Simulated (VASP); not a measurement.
Write the native input for VASP 6.6.1 that does the following.

- Task: single point
- Functional: PBE
- Dispersion: D3(BJ)
- Potentials or basis: VASP PAW PBE potentials, release 64 (Zn, O)
- Cutoff: 520 eV
- k mesh: 9 × 9 × 1
- Occupations: gaussian, width 0.05 eV
- Spin: no spin polarisation
- Dipole correction: yes
- Further INCAR settings: ALGO = Normal; EDIFF = 1e-06; NBANDS = 26; NELMDL = -8

The structure of ZnO lies in POSCAR:

```
ZnO
1.0
    3.2707358126      0.0000000000      0.0000000000
   -1.6353679063      2.8325403027      0.0000000000
    0.0000000000      0.0000000000     17.5000000000
Zn O
2 2
Direct
    0.3333333333      0.6666666667      0.2571428571
    0.3333333333      0.6666666667      0.4571428571
    0.6666666667      0.3333333333      0.2571428571
    0.6666666667      0.3333333333      0.4571428571
```

One way to write it, as run:

INCAR

```
ALGO     = Normal         # electronic algorithm
DIPOL    = 0.5 0.5 0.357
EDIFF    = 1E-6           # SCF threshold, eV
ENCUT    = 520            # plane-wave cutoff, eV
GGA      = PE             # functional
GGA_COMPAT= F            
IDIPOL   = 3            
ISIF     = 2              # what is computed and relaxed
ISMEAR   = 0              # smearing method
IVDW     = 12             # dispersion correction
LASPH    = T              # aspherical terms in the spheres
LCHARG   = F              # write CHGCAR
LDIPOL   = T            
LREAL    = F              # projectors in reciprocal space
LWAVE    = F              # write WAVECAR
NBANDS   = 26             # bands
NELM     = 120            # most SCF steps
NELMDL   = -8           
PREC     = Accurate       # precision mode
SIGMA    = 0.05           # smearing width, eV
```

KPOINTS

```
k-points
0
Gamma
  9 9 1
```

Potentials or basis: VASP PAW PBE potentials, release 64 (Zn, O).

Run with:

```console
$ cat potpaw_PBE.64/Zn/POTCAR potpaw_PBE.64/O/POTCAR > POTCAR
$ mpirun -np 1 vasp_std > vasp.out
```

It gave:

- Largest force: 0.078 eV/Å
- Band gap on the k mesh: 1.21 eV
- Dispersion energy per atom: -0.118 eV

It took 2.1 min on 1 thread of Intel Xeon 8259CL, with other jobs on the host, peak memory 0.29 GiB.
